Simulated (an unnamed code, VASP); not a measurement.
# ZrB in VASP and in the unnamed code

```xyz
4
Lattice="1.5962 0.9216 6.3021 -1.5962 0.9216 6.3021 0.0000 -1.8432 6.3021" Properties=species:S:1:pos:R:3 pbc="T T T"
Zr    0.0000    0.0000   17.1874
Zr    0.0000    0.0000    1.7188
B     0.0000    0.0000   12.5984
B     0.0000    0.0000    6.3078
```

Change from the starting cell: species swapped into the TePt type (R-3m, No. 166).

Alike in both runs: functional PBE; k mesh 12 × 12 × 12; occupations gaussian, width 0.1 eV; no spin polarisation.

The unnamed code relaxed the structure, and its values are those at the end. VASP's run is a single point on that final structure, the one shown.

|  | VASP | unnamed code |
| --- | --- | --- |
| version | VASP 6.6.1 | unnamed code |
| potentials or method | VASP PAW PBE potentials, release 64 (Zr_sv, B) | scalar-relativistic, plane waves, PAW |
| plane-wave cutoff (eV) | 520 | 420 |
| valence electrons in the cell | 30 | 30 |

```tsv
	VASP	unnamed code	unnamed code less VASP
gap on the k mesh at the Fermi level (eV)	none	none	-
pressure (GPa)	0.1	0.0	-0.08
rms of the force components (eV/Å)	0.006	0.003	-0.0028
```

A gap of «none» marks a metal or a gap that the smearing closes.

How long it took:

- unnamed code: 51 s of wall time on 1 thread of an Arm Neoverse V2, started by `dft run input.yaml --threads 1 --pin off --max-ram 2560MiB --backend cpu --events-out ev --progress --plain --runs-dir out`.

Each run was timed once on a host shared with other jobs, which can slow it. The unnamed code's time covers its whole relaxation, of 6 steps. The unnamed code was a development build.
